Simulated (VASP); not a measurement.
**VRu: relaxation of cell and atoms with LDA**

VRu:

```
V Ru
1.0
     2.99000    0.00000    0.00000
     0.00000    2.99000    0.00000
     0.00000    0.00000    2.99000
V Ru
1 1
Direct
  0.50000 0.50000 0.50000
  0.00000 0.00000 0.00000
```

```yaml
Program: VASP 6.6.1
Task: relaxation of cell and atoms
Functional: LDA
Potentials_or_basis: VASP PAW LDA potentials, release 64 (V_sv, Ru_pv)
Cutoff: 600 eV
k_mesh: 14 × 14 × 14
Occupations: fermi-dirac, width 0.05 eV
Spin: collinear spin, ferromagnetic start
Starting_moments: "[1.5, 0.0] μB"
Dipole_correction: no
Further_INCAR_settings: ALGO = Normal; EDIFF = 1e-06; IBRION = 2; EDIFFG = -0.005; NSW = 70; ISIF = 3
```

```
Relaxed volume                                        : 12.85 Å³/atom
Relaxed cell                                          : a = 2.951 Å, b = 2.951 Å, c = 2.951 Å, α = 90.00°, β = 90.00°, γ = 90.00°
Space group after relaxing (to 0.1 Å)                 : Pm-3m (No. 221)
Energy gained by relaxing                             : 17.6 meV/atom
Ionic steps                                           : 7
Pressure after relaxing                               : 0.0 GPa
Net moment                                            : 0.00 μB per cell
Valence electrons inside the program's atomic spheres : V 11.71; Ru 12.80
```

The path:
```
step  energy change (eV)  largest force (eV/Å)  pressure (GPa)  volume (Å³)
   1              0.0000                0.0000          -10.56        26.73
   2              0.1733                0.0000           32.48        23.46
   3             -0.0353                0.0000           -0.40        25.73
   4             -0.0353                0.0000           -0.07        25.70
   5             -0.0353                0.0000            0.17        25.68
   6             -0.0353                0.0000           -0.28        25.72
   7             -0.0353                0.0000           -0.03        25.70
```

Final structure:
```
V Ru
1.0
     2.95093    0.00000    0.00000
     0.00000    2.95093    0.00000
     0.00000    0.00000    2.95093
V Ru
1 1
Direct
  0.50000 0.50000 0.50000
  0.00000 0.00000 0.00000
```

Levels at points of the mesh, in eV from the Fermi level:
Spin up:
```tsv
k point	band 11	band 12	band 13	band 14	band 15	band 16
(0.00, 0.00, 0.00)	-2.23	-2.23	-2.23	0.66	0.66	2.39
(0.50, 0.00, 0.00)	-2.38	-2.38	-2.03	-0.94	-0.44	-0.44
(0.50, 0.50, 0.00)	-4.02	0.22	0.34	0.90	0.97	0.97
(0.50, 0.50, 0.50)	-2.28	-2.28	-2.28	0.32	0.32	1.66
```
Spin down:
```
           k point  band 9  band 10  band 11  band 12  band 13  band 14  band 15  band 16  band 17  band 18
(0.00, 0.00, 0.00)   -6.08    -6.08    -2.23    -2.23    -2.23     0.66     0.66     2.39     2.39     2.39
(0.50, 0.00, 0.00)   -4.31    -3.90    -2.38    -2.38    -2.03    -0.94    -0.44    -0.44     0.67     1.86
(0.50, 0.50, 0.00)   -5.76    -4.02    -4.02     0.22     0.34     0.90     0.97     0.97     1.59     2.91
(0.50, 0.50, 0.50)   -4.42    -4.42    -2.28    -2.28    -2.28     0.32     0.32     1.66     1.66     9.69
```

Wall time 9.3 min on 1 thread of Intel Xeon 8259CL (shared host), peak memory 0.24 GiB.

Caveat: the moments typed at the start vanished in this run. Zero-point motion and thermal expansion aren't in these numbers.
